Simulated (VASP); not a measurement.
# Ni (P6/mmm) in VASP: a series of runs

Runs on Ni. Level: RPBE. Tasks: single point, relaxation of cell and atoms.

All numbers are computed with VASP 6.6.1; they aren't measurements. Logs are shortened: lines on timing, memory, paths and dates and some standing lists are left out, and cuts for length are marked.

### Step 1. The cell of the first run

Symmetry: P6/mmm, No. 191, hexagonal system. The conventional cell has a = 4.187 Å, b = 4.187 Å, c = 2.520 Å, α = 90.00°, β = 90.00°, γ = 120.00°. Within 3.3 Å of Ni (site symmetry 6/mmm) lie 14 Ni at 2.52 to 2.73 Å. Ni (site symmetry -6m2) has 11 Ni at 2.42 to 2.73 Å within 3.2 Å.

### Step 2. Single point, RPBE (volume scaled by 1.12)

INCAR

```
PREC = Accurate ; ENCUT = 520
EDIFF = 1E-7 ; ISMEAR = -1
SIGMA = 0.1 ; LREAL = F
LASPH = T ; NELM = 100
ALGO = Normal ; ISIF = 2
LWAVE = F ; LCHARG = T
GGA = RP ; LELF = T
LVHAR = T ; NBANDS = 22
```

KPOINTS

```
Automatic mesh
0
Gamma
  10 10 15
```

POSCAR

```
Ni
1.0
    4.1873040561      0.0000000000      0.0000000000
   -2.0936520281      3.6263116860      0.0000000000
    0.0000000000      0.0000000000      2.5204365277
Ni
3
Direct
    0.0000000000      1.0000000000      0.0000000000
    0.3333333333      0.6666666667      0.5000000000
    0.6666666667      0.3333333333      0.5000000000
```

Potentials or basis: VASP PAW PBE potentials, release 64 (Ni).

The run is started by

```
> cat potpaw_PBE.64/Ni/POTCAR > POTCAR
> mpirun -np 1 vasp_std > vasp.out
```

OUTCAR:

```text
PREC = Accurate
   ENCUT = 520
   EDIFF = 1E-7
   ISMEAR = -1
   LREAL = F
   LASPH = T
   NELM = 100
   ISIF = 2
   GGA = RP

 ion  position               nearest neighbor table
   1  0.000  0.000  0.000-   2 2.73   3 2.73   2 2.73   3 2.73   3 2.73   3 2.73   2 2.73   2 2.73
                             3 2.73   3 2.73   2 2.73   2 2.73
   2  0.333  0.667  0.500-   3 2.42   3 2.42   3 2.42   1 2.73   1 2.73   1 2.73   1 2.73   1 2.73
                             1 2.73
   3  0.667  0.333  0.500-   2 2.42   2 2.42   2 2.42   1 2.73   1 2.73   1 2.73   1 2.73   1 2.73
                             1 2.73

  LATTYP: Found a hexagonal cell.
 ALAT       =     4.1873040561
 C/A-ratio  =     0.6019234557

  Lattice vectors:

 A1 = (   4.1873040561,   0.0000000000,   0.0000000000)
 A2 = (  -2.0936520281,   3.6263116860,   0.0000000000)
 A3 = (   0.0000000000,   0.0000000000,   2.5204365277)

Analysis of symmetry for initial positions (statically):
=====================================================================
 Subroutine PRICEL returns:
 Original cell was already a primitive cell.

 Routine SETGRP: Setting up the symmetry group for a
 hexagonal supercell.

 Subroutine GETGRP returns: Found 24 space group operations
 (whereof 24 operations were pure point group operations)
 out of a pool of 24 trial point group operations.

The static configuration has the point symmetry D_6h.

Analysis of symmetry for dynamics (positions and initial velocities):
=====================================================================
 Subroutine PRICEL returns:
 Original cell was already a primitive cell.

 Routine SETGRP: Setting up the symmetry group for a
 hexagonal supercell.

 Subroutine GETGRP returns: Found 24 space group operations
 (whereof 24 operations were pure point group operations)
 out of a pool of 24 trial point group operations.

The dynamic configuration has the point symmetry D_6h.

 Subroutine INISYM returns: Found 24 space group operations
 (whereof 24 operations are pure point group operations),
 and found     1 'primitive' translations

----------------------------------------------------------------------------------------

                                     Primitive cell

  volume of cell :      38.2715

[... 80 lines left out ...]
 SYSTEM =  unknown system
   PREC   = accura    normal or accurate (medium, high low for compatibility)
   ISTART =      0    job   : 0-new  1-cont  2-samecut
   ICHARG =      2    charge: 1-file 2-atom 10-const
   ISPIN  =      1    spin polarized calculation?
   LNONCOLLINEAR =      F non collinear calculations
   LSORBIT =      F    spin-orbit coupling
   LASPH  =      T    aspherical Exc in radial PAW
   ENCUT  =  520.0 eV  38.22 Ry    6.18 a.u.   7.79  7.79  4.69*2*pi/ulx,y,z
   NELM   =    100;   NELMIN=  2; NELMDL= -5     # of ELM steps
   EDIFF  = 0.1E-06   stopping-criterion for ELM
   LREAL  =      F    real-space projection
   EDIFFG = 0.1E-05   stopping-criterion for IOM
   NSW    =      0    number of steps for IOM
   IBRION =     -1    ionic relax: 0-MD 1-quasi-New 2-CG
   NFREE  =      0    steps in history (QN), initial steepest desc. (CG)
   ISIF   =      2    stress and relaxation
   ISYM   =      2    0-nonsym 1-usesym 2-fastsym
   POTIM  = 0.5000    time-step for ionic-motion
   TEBEG  =    0.0;   TEEND  =   0.0 temperature during run
   PSTRESS=    0.0 pullay stress
   NELECT =      30.0000    total number of electrons
   NUPDOWN=      -1.0000    fix difference up-down
   EMIN   =  10.00;   EMAX   =-10.00  energy-range for DOS
   EFERMI =   0.00;   METHOD = LEGACY
   ISMEAR =    -1;   SIGMA  =   0.10  broadening in eV -4-tet -1-fermi 0-gaus
   EFERMI_NEDOS =   21; number of points for ismear=-14 and -15
   IALGO  =     38    algorithm
   IMIX   =      4    mixing-type and parameters
     AMIX     =   0.40;   BMIX     =  1.00
     AMIX_MAG =   1.60;   BMIX_MAG =  1.00
  volume/ion in A,a.u.               =      12.76        86.09
  Fermi-wavevector in a.u.,A,eV,Ry     =   1.509466  2.852478 31.000723  2.278489
  Thomas-Fermi vector in A             =   2.619785
   LORBIT       =      0    0 simple, 1 ext, 2 COOP (PROOUT), +10 PAW based schemes
   GGA     = RP    functional components
   LHFCALC =     F    Hartree Fock is set to
   AEXX    =    0.0000 exact exchange contribution
   IVDW    =     0    specifies the selected vdW correction
   LEPSILON=     F    determine dielectric tensor
   LRPA    =     F    only Hartree local field effects (RPA)
 non-spin polarized calculation
  energy-cutoff  :      520.00
  volume of cell :       38.27
 maximum number of plane-waves:      1046
 NGX is ok and might be reduce to    32
   NGX = 15   NGY = 15   NGZ =  9

 number of electron      29.9999996 magnetization

 Free energy of the ion-electron system (eV)
  ---------------------------------------------------
  ext. energy  EPLUGINS =         0.00000000
  ---------------------------------------------------
  free energy    TOTEN  =       -14.31314350 eV

  energy without entropy =      -14.02002440  energy(sigma->0) =      -14.16658395

 E-fermi :   7.3010     XC(G=0): -12.2023

 val. band max:        7.3004053715   @ k =   0.3000  -0.0000   0.4000
 cond. band min:       7.3024931624   @ k =   0.5000  -0.0000   0.2667
 fundamental gap:      0.0020877909
 Fermi energy:         7.3009771342

 k-point     1 :       0.0000    0.0000    0.0000
  band No.  band energies     occupation
      1      -0.5043      2.00000
      2       4.2261      2.00000
      3       5.1255      2.00000
      4       5.1255      2.00000
      5       5.1541      2.00000
      6       5.1541      2.00000
[... 589 lines left out ...]
     21      21.5315      0.00000
     22      22.4539      0.00000

 [... further k-points ...]
[... 5 lines left out ...]
  --------------------------------------------------------------------------------------
  -------------------------------------------------------------------------------------
  Total       -3.4831889     -3.4831889     -3.3754088      0.0000000      0.0000000      0.0000000
  in kB     -145.8183612   -145.8183612   -141.3063122      0.0000000      0.0000000      0.0000000
  external PRESSURE =    -144.3143449 kB  Pullay stress =       0.0000000 kB

 VOLUME and BASIS-vectors are now :
 -----------------------------------------------------------------------------
  energy-cutoff  :      520.00
  volume of cell :       38.27
      direct lattice vectors                 reciprocal lattice vectors
     4.187304056  0.000000000  0.000000000     0.238817145  0.137881143  0.000000000
    -2.093652028  3.626311686  0.000000000     0.000000000  0.275762286  0.000000000
     0.000000000  0.000000000  2.520436528     0.000000000  0.000000000  0.396756669

 POSITION                                       TOTAL-FORCE (eV/Angst)
 -----------------------------------------------------------------------------------
      0.00000      0.00000      0.00000         0.000000      0.000000      0.000000
     -0.00000      2.41754      1.26022         0.000000      0.000000      0.000000
      2.09365      1.20877      1.26022        -0.000000      0.000000     -0.000000
 -----------------------------------------------------------------------------------
    total drift:                               -0.000000      0.000000     -0.000000

  FREE ENERGIE OF THE ION-ELECTRON SYSTEM (eV)
  ---------------------------------------------------
  free  energy   TOTEN  =       -14.3131435019 eV

  energy  without entropy=      -14.0200243999  energy(sigma->0) =      -14.16658395
```

OSZICAR:

```text
N       E                     dE             d eps       ncg     rms          rms(c)
DAV:   1     0.171674358714E+03    0.17167E+03   -0.13723E+04  4984   0.187E+03
DAV:   2    -0.937169780918E+01   -0.18105E+03   -0.17177E+03  4952   0.315E+02
DAV:   3    -0.168247366642E+02   -0.74530E+01   -0.70661E+01  5444   0.890E+01
DAV:   4    -0.169209489884E+02   -0.96212E-01   -0.96158E-01  6170   0.917E+00
DAV:   5    -0.169235913448E+02   -0.26424E-02   -0.26422E-02  5794   0.132E+00    0.142E+01
DAV:   6    -0.157990353210E+02    0.11246E+01   -0.24160E+01  5264   0.813E+01    0.133E+01
DAV:   7    -0.165601432215E+02   -0.76111E+00   -0.17992E+01  5828   0.822E+01    0.211E+01
DAV:   8    -0.143205935617E+02    0.22395E+01   -0.70371E+00  5758   0.437E+01    0.210E+00
DAV:   9    -0.143201310931E+02    0.46247E-03   -0.31018E-01  5168   0.702E+00    0.907E-01
DAV:  10    -0.143134011471E+02    0.67299E-02   -0.20925E-02  6000   0.234E+00    0.317E-01
DAV:  11    -0.143131454421E+02    0.25571E-03   -0.24163E-03  6462   0.877E-01    0.860E-02
DAV:  12    -0.143131476493E+02   -0.22071E-05   -0.30487E-04  7126   0.284E-01    0.497E-02
DAV:  13    -0.143131455300E+02    0.21193E-05   -0.50326E-05  6192   0.129E-01    0.121E-02
DAV:  14    -0.143131442361E+02    0.12939E-05   -0.37472E-06  5548   0.223E-02    0.371E-03
DAV:  15    -0.143131435057E+02    0.73033E-06   -0.19447E-07  3894   0.529E-03    0.943E-04
DAV:  16    -0.143131435019E+02    0.38599E-08   -0.35394E-08  3046   0.316E-03
   1 F= -.14313144E+02 E0= -.14166584E+02  d E =-.293119E+00
```

Run time: 64 s. Hardware: 1 thread of Intel Xeon Platinum 8259CL at 2.50GHz (Skylake/Cascade Lake), shared host; peak memory 0.2 GiB.

What came out:

```
Free energy            : -14.3131 eV
Pressure               : -14.4 GPa
Band gap on the k mesh : zero (band 15 reaches 7.59 eV, above the bottom of band 16 at 7.13 eV)
```

Stress tensor (GPa, compression positive):
```
-14.58   0.00   0.00
  0.00 -14.58   0.00
  0.00   0.00 -14.13
```

Caveat: the cell differs from its parent crystal (volume scaled by 1.12); the PAW data sets were made with another functional, which shifts forces and pressure a little; the run has no spin polarisation. Spin polarisation is off, so any magnetic state and its effect on volume and gap are missing.

### Step 3. Single point, RPBE

This run uses another cell than the first one, of 11.39 Å³/atom, 0.893 times its volume.

INCAR

```
SYSTEM = Ni
PREC = Accurate
ENCUT = 520
EDIFF = 1E-6
ISMEAR = -1
SIGMA = 0.1
LREAL = .False.
LASPH = .True.
NELM = 100
ALGO = Normal
ISIF = 2
LWAVE = .False.
LCHARG = .False.
GGA = RP
NBANDS = 22
```

KPOINTS

```
Automatic mesh
0
Gamma
  12 12 17
  0 0 0
```

POSCAR

```
Ni
1.0
    4.0320739648      0.0000000000      0.0000000000
   -2.0160369824      3.4918784835      0.0000000000
    0.0000000000      0.0000000000      2.4269998947
Ni
3
Direct
    0.0000000000      1.0000000000      0.0000000000
    0.3333333333      0.6666666667      0.5000000000
    0.6666666667      0.3333333333      0.5000000000
```

Potentials or basis: VASP PAW PBE potentials, release 64 (Ni).

The run is started by

```
> cat potpaw_PBE.64/Ni/POTCAR > POTCAR
> mpirun -np 1 vasp_std > vasp.out
```

Wall time 1.7 min (1 thread of Intel Xeon Platinum 8259CL at 2.50GHz (Skylake/Cascade Lake), shared host); peak memory 0.21 GiB.

The run converged. Its results:

```
Free energy            : -14.5185 eV
Pressure               : 0.2 GPa
Band gap on the k mesh : zero (band 15 reaches 9.11 eV, above the bottom of band 16 at 8.56 eV)
```

Stress tensor (GPa, compression positive):
```
0.25 0.00 0.00
0.00 0.25 0.00
0.00 0.00 0.08
```

Levels at points of the mesh, in eV from the Fermi level:
| k point | band 12 | band 13 | band 14 | band 15 | band 16 | band 17 | band 18 | band 19 | band 20 | band 21 |
| --- | --- | --- | --- | --- | --- | --- | --- | --- | --- | --- |
| (0.00, 0.00, 0.00) | -0.99 | -0.93 | -0.93 | 0.05 | 0.05 | 6.12 | 6.12 | 6.13 | 6.13 | 8.24 |
| (0.50, 0.00, 0.00) | -0.40 | -0.23 | -0.22 | -0.19 | -0.12 | 0.09 | 0.26 | 6.24 | 15.30 | 15.34 |

Caveat: the PAW data sets were made with another functional, which shifts forces and pressure a little; the run has no spin polarisation.

### Step 4. Single point, RPBE, collinear spin, ferromagnetic start

This run uses another cell than the first one, of 11.45 Å³/atom, 0.898 times its volume.

INCAR

```
  ALGO = Normal
  EDIFF = 1E-6
  ENCUT = 520
  GGA = RP
  ISIF = 2
  ISMEAR = -1
  ISPIN = 2
  LASPH = T
  LCHARG = F
  LMAXMIX = 4
  LORBIT = 11
  LREAL = F
  LWAVE = F
  MAGMOM = 0.673 0.722 0.722
  NBANDS = 26
  NELM = 150
  PREC = Accurate
  SIGMA = 0.05
```

KPOINTS

```
k-points
0
Gamma
  12 12 17
```

POSCAR

```
Ni
1.0
    4.0294883907      0.0000000000      0.0000000000
   -2.0147441954      3.4896393106      0.0000000000
    0.0000000000      0.0000000000      2.4432183929
Ni
3
Direct
    0.0000000000      0.0000000000      0.0000000000
    0.3333333333      0.6666666667      0.5000000000
    0.6666666667      0.3333333333      0.5000000000
```

The run is started by

```
> cat potpaw_PBE.64/Ni/POTCAR > POTCAR
> mpirun -np 1 vasp_std > vasp.out
```

Run time: 2.1 min. Hardware: 1 thread of Intel Xeon 6975P-C (Granite Rapids), shared host; peak memory 0.3 GiB.

The run converged. Its results:

| Property | Result |
| --- | --- |
| Free energy | -14.5289 eV |
| Pressure | 0.2 GPa |
| Net moment | 1.93 μB per cell |
| Site moments | Ni +0.63, +0.67 μB |
| Valence electrons inside the program's atomic spheres | Ni 9.18, 9.26 |

Stress tensor (GPa, compression positive):
```
0.14 0.00 0.00
0.00 0.14 0.00
0.00 0.00 0.27
```

Levels at points of the mesh, in eV from the Fermi level:
Spin up:
```tsv
k point	band 12	band 13	band 14	band 15	band 16	band 17	band 18	band 19	band 20	band 21
(0.00, 0.00, 0.00)	-1.49	-1.48	-1.48	-0.48	-0.48	5.85	5.85	5.88	5.88	8.01
(0.50, 0.00, 0.00)	-0.93	-0.77	-0.77	-0.71	-0.71	-0.53	0.18	5.90	15.14	15.18
```
Spin down:
| k point | band 10 | band 11 | band 12 | band 13 | band 14 | band 15 | band 16 | band 17 | band 18 | band 19 |
| --- | --- | --- | --- | --- | --- | --- | --- | --- | --- | --- |
| (0.00, 0.00, 0.00) | -1.28 | -0.84 | -0.84 | -0.78 | -0.78 | 0.24 | 0.24 | 6.09 | 6.09 | 6.09 |
| (0.50, 0.00, 0.00) | -0.74 | -0.70 | -0.24 | -0.05 | -0.03 | -0.02 | 0.09 | 0.10 | 0.30 | 6.28 |

Caveat: the PAW data sets were made with another functional, which shifts forces and pressure a little.

### Step 5. Relaxation of cell and atoms, RPBE

This run uses another cell than the first one, of 10.94 Å³/atom, 0.858 times its volume.

INCAR

```
SYSTEM = Ni
PREC = Accurate ; ENCUT = 600
EDIFF = 1E-7 ; ISMEAR = -1
SIGMA = 0.1 ; LREAL = .FALSE.
LASPH = .TRUE. ; NELM = 80
ALGO = Normal ; ISIF = 3
LWAVE = .FALSE. ; LCHARG = .FALSE.
GGA = RP ; IBRION = 2
NSW = 80 ; EDIFFG = -0.01
```

KPOINTS

```
regular mesh
0
G
  9 9 13
  0 0 0
```

POSCAR

```
Ni
1.0
    3.9540713024      0.0000000000      0.0000000000
   -1.9770356512      3.4243261962      0.0000000000
    0.0000000000      0.0000000000      2.4238457083
Ni
3
Direct
    0.0000000000      0.0000000000      0.0000000000
    0.3333333333      0.6666666667      0.5000000000
    0.6666666667      0.3333333333      0.5000000000
```

The run is started by

```
> cat potpaw_PBE.64/Ni/POTCAR > POTCAR
> mpirun -np 1 vasp_std > vasp.out
```

Run time: 2.5 min. Hardware: 1 thread of AMD EPYC 7R13, shared host; peak memory 0.19 GiB.

Results (log left out):

```yaml
Free_energy: -14.5139 eV
Relaxed_volume: 11.40 Å³/atom
Relaxed_cell: a = 4.033 Å, b = 4.033 Å, c = 2.428 Å, α = 90.00°, β = 90.00°, γ = 120.00°
Space_group_after_relaxing_to_0.05_Å: P6/mmm (No. 191)
Energy_gained_by_relaxing: 13.4 meV/atom
Ionic_steps: 4
Pressure_after_relaxing: 0.0 GPa
Band_gap_on_the_k_mesh: zero (band 15 reaches 9.08 eV, above the bottom of band 16 at 8.55 eV)
```

Stress tensor (GPa, compression positive):
```
 0.06  0.00  0.00
 0.00  0.06  0.00
 0.00  0.00 -0.09
```

The path:
```csv
step,energy change (eV),largest force (eV/Å),pressure (GPa),volume (Å³)
1,0.0000,0.0000,7.92,32.82
2,-0.0174,0.0000,-5.59,35.45
3,-0.0392,0.0000,-0.35,34.28
4,-0.0403,0.0000,0.01,34.20
```

Final structure:
```yaml
crystal:
  lattice:
    - [4.03313, 0.00000, 0.00000]
    - [-2.01656, 3.49279, 0.00000]
    - [0.00000, 0.00000, 2.42764]
  atoms:
    - { symbol: Ni, position: [0.00000, 0.00000, 0.00000] }
    - { symbol: Ni, position: [0.33333, 0.66667, 0.50000] }
    - { symbol: Ni, position: [0.66667, 0.33333, 0.50000] }
```

Levels at points of the mesh, in eV from the Fermi level:
```
           k point  band 14  band 15  band 16  band 17  band 18  band 19
(0.00, 0.00, 0.00)    -0.93     0.05     0.05     6.12     6.12     6.13
```

Caveat: the PAW data sets were made with another functional, which shifts forces and pressure a little; the run has no spin polarisation. Spin polarisation is off, so any magnetic state and its effect on volume and gap are missing.

### Step 6. The runs side by side

| task | spin | cell | k mesh | cutoff (eV) | smearing | gap on the mesh (eV) | pressure (GPa) |
| --- | --- | --- | --- | --- | --- | --- | --- |
| single point | off | a = 4.187, b = 4.187, c = 2.520 Å, angles 90.0, 90.0, 120.0°, 3 atoms | 10 × 10 × 15 | 520 | fermi-dirac 0.1 eV | none | -14.4 |
| single point | off | a = 4.032, b = 4.032, c = 2.427 Å, angles 90.0, 90.0, 120.0°, 3 atoms | 12 × 12 × 17 | 520 | fermi-dirac 0.1 eV | none | 0.2 |
| single point | collinear, ferromagnetic start | a = 4.029, b = 4.029, c = 2.443 Å, angles 90.0, 90.0, 120.0°, 3 atoms | 12 × 12 × 17 | 520 | fermi-dirac 0.05 eV | none | 0.2 |
| relaxation of cell and atoms | off | relaxed from a = 3.954, b = 3.954, c = 2.424 Å, angles 90.0, 90.0, 120.0°, 3 atoms | 9 × 9 × 13 | 600 | fermi-dirac 0.1 eV | none | 0.0 |

Alike in all rows: level RPBE; potentials or basis VASP PAW PBE potentials, release 64 (Ni).

Caveats: the PAW data sets were made with another functional, which shifts forces and pressure a little.

Total energies depend on the potentials used, so only differences within one code and one set of settings carry meaning.
